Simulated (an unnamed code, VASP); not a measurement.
Co: VASP beside the unnamed code

File INCAR:

```
PREC = Accurate
ENCUT = 520
EDIFF = 1E-6
ISMEAR = -1
SIGMA = 0.1
LREAL = False
LASPH = True
NELM = 150
ALGO = Normal
ISIF = 2
LWAVE = False
LCHARG = False
ISPIN = 2
MAGMOM = 1 -1
LORBIT = 11
LMAXMIX = 4
GGA = PE
NBANDS = 20
```

The input KPOINTS:

```
Automatic mesh
0
Gamma
  1 1 1
```

File POSCAR:

```
Co
1.0
    8.0999919000      0.0000000000      0.0000000000
    0.0000000000      8.3999916000      0.0000000000
    0.0000000000      0.0000000000      9.5999904000
Co
2
Direct
    0.5000000000      0.5000000000      0.3735000000
    0.5000000000      0.5000000000      0.6265000000
```

Input for the unnamed code:

```yaml
crystal:
  lattice:
    - [8.0999919, 0.0, 0.0]
    - [0.0, 8.3999916, 0.0]
    - [0.0, 0.0, 9.5999904]
  atoms:
    - { symbol: Co, position: [0.5, 0.5, 0.3735], spin: 1 }
    - { symbol: Co, position: [0.5, 0.5, 0.6265], spin: -1 }
hamiltonian:
  xc: pbe
  pseudopotentials: { kind: paw }
kpoints:
  mp_grid: { grid: [1, 1, 1], shift: [0, 0, 0] }
magnetization:
  spin_polarized: true
scf:
  occupations: { method: fermi_dirac }
  lower_state_search: full
```

Alike in both runs: task single point; functional PBE; k mesh 1 × 1 × 1; collinear spin.

|  | VASP | unnamed code |
| --- | --- | --- |
| version | VASP 6.6.1 | unnamed-code development build ahead of 0.2.0 |
| potentials or method | VASP PAW PBE potentials, release 64 (Co) | PAW (an earlier, plane waves, scalar-relativistic |
| plane-wave cutoff (eV) | 520 | 900 |
| occupations | fermi-dirac, width 0.1 eV | fermi-dirac |

```tsv
	VASP	unnamed code	unnamed code less VASP
net moment per atom (μB)	0.00	0.00	0.000
size of the moment on the site where the two differ most (μB)	1.95	1.89	-0.057
```

Site moments also hang on the region over which each program counts them. The unnamed code's warnings: lower state not reached, negative dielectric reading, reached outside group, stability check not made.
